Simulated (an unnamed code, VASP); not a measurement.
# Ca7Se in VASP and in the unnamed code

```
Ca Se
1.0
     0.00000    4.53751    4.53751
     4.53751    0.00000    4.53751
     4.53751    4.53751    0.00000
Ca Se
7 1
Direct
  0.00000 0.00000 0.50000
  0.50000 0.00000 0.50000
  0.00000 0.50000 0.50000
  0.50000 0.50000 0.00000
  0.00000 0.50000 0.00000
  0.50000 0.00000 0.00000
  0.50000 0.50000 0.50000
  0.00000 0.00000 0.00000
```

Change from the starting cell: species swapped into the Zn7Mo type (Fm-3m, No. 225).

Alike in both runs: task relaxation of cell and atoms; functional PBE; k mesh 4 × 4 × 4; occupations gaussian, width 0.1 eV; no spin polarisation.

```csv
,VASP,unnamed code
version,VASP 6.6.1,unnamed code
potentials or method,"VASP PAW PBE potentials, release 64 (Ca_sv, Se), cutoff 600 eV","scalar-relativistic, plane waves, PAW"
valence electrons in the cell,76,86
```

VASP gave:

```
gap on the k mesh at the Fermi level, each at its own relaxed structure (eV) : none
relaxed volume (Å³/atom)                                                     : 37.61
relaxed cell length with the largest relative difference (Å)                 : 7.521
```

What did the unnamed code give for the same quantities?

gap on the k mesh at the Fermi level, each at its own relaxed structure (eV): none; relaxed volume (Å³/atom): 37.13; relaxed cell length with the largest relative difference (Å): 7.490.

A gap of «none» marks a metal or a gap that the smearing closes. VASP's potentials hold 76 valence electrons a cell and the unnamed code's 86, so a difference there can come from the potentials and not from the codes.

Noted on VASP's run: the volume moved by over 15 %.

How long it took:

- unnamed code: 24 s of wall time on 1 thread of an Intel Xeon 6975P-C (Granite Rapids), started by `dft run input.yaml --threads 1 --pin off --max-ram 2048MiB --backend cpu --events-out ev --progress --plain --runs-dir out`.

Each run was timed once on a host shared with other jobs, which can slow it. The unnamed code's time covers its whole relaxation, of 8 steps. The unnamed code was a development build. These times show the scale of the cost.
